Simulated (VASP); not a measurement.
Set up this calculation in VASP 6.6.1, as the native input.

| Item | Value |
| --- | --- |
| Task | single point |
| Functional | PBE |
| Dispersion | D3(BJ) |
| Potentials or basis | VASP PAW PBE potentials, release 64 (S, Sn_d) |
| Cutoff | 400 eV |
| k mesh | 9 × 9 × 1 |
| Occupations | gaussian, width 0.02 eV |
| Spin | no spin polarisation |
| Dipole correction | yes |
| Further INCAR settings | ALGO = Normal; EDIFF = 1e-06; NBANDS = 20; NELMDL = -8 |

The structure of SnS2 lies in POSCAR:

```
SnS2
1.0
    3.5910000000      0.0000000000      0.0000000000
   -1.7955000000      3.1098972250      0.0000000000
    0.0000000000      0.0000000000     31.9155374534
S Sn
2 1
Direct
    0.0000000000      0.0000000000      0.4559292463
    0.6666666667      0.3333333333      0.5440994676
    0.3333333333      0.6666666667      0.5000146862
```

The input as run:

INCAR

```
ALGO = Normal
DIPOL = 0.5 0.5 0.500
EDIFF = 1E-6
ENCUT = 400
GGA = PE
GGA_COMPAT = False
IDIPOL = 3
ISIF = 2
ISMEAR = 0
IVDW = 12
LASPH = True
LCHARG = True
LDIPOL = True
LELF = True
LREAL = False
LVACPOTAV = True
LVHAR = True
LWAVE = False
NBANDS = 20
NELM = 120
NELMDL = -8
PREC = Accurate
SIGMA = 0.02
```

KPOINTS

```
k-points
0
Gamma
  9 9 1
```

Potentials or basis: VASP PAW PBE potentials, release 64 (S, Sn_d).

Run with:

```sh
$ cat potpaw_PBE.64/S/POTCAR potpaw_PBE.64/Sn_d/POTCAR > POTCAR
$ mpirun -np 1 vasp_std > vasp.out
```

It gave:

```
Largest force                          : 1.269 eV/Å
Band gap on the k mesh                 : 1.93 eV, indirect (least direct gap 2.14 eV)
Dispersion energy per atom             : -0.246 eV
Ionisation potential of the upper face : 6.79 eV
```

Caveat: spin-orbit coupling is left out, which moves the levels of the heavy elements.

Wall time 43 s on 1 thread of Intel(R) Xeon(R) 6975P-C (Granite Rapids) (shared host), peak memory 0.35 GiB.
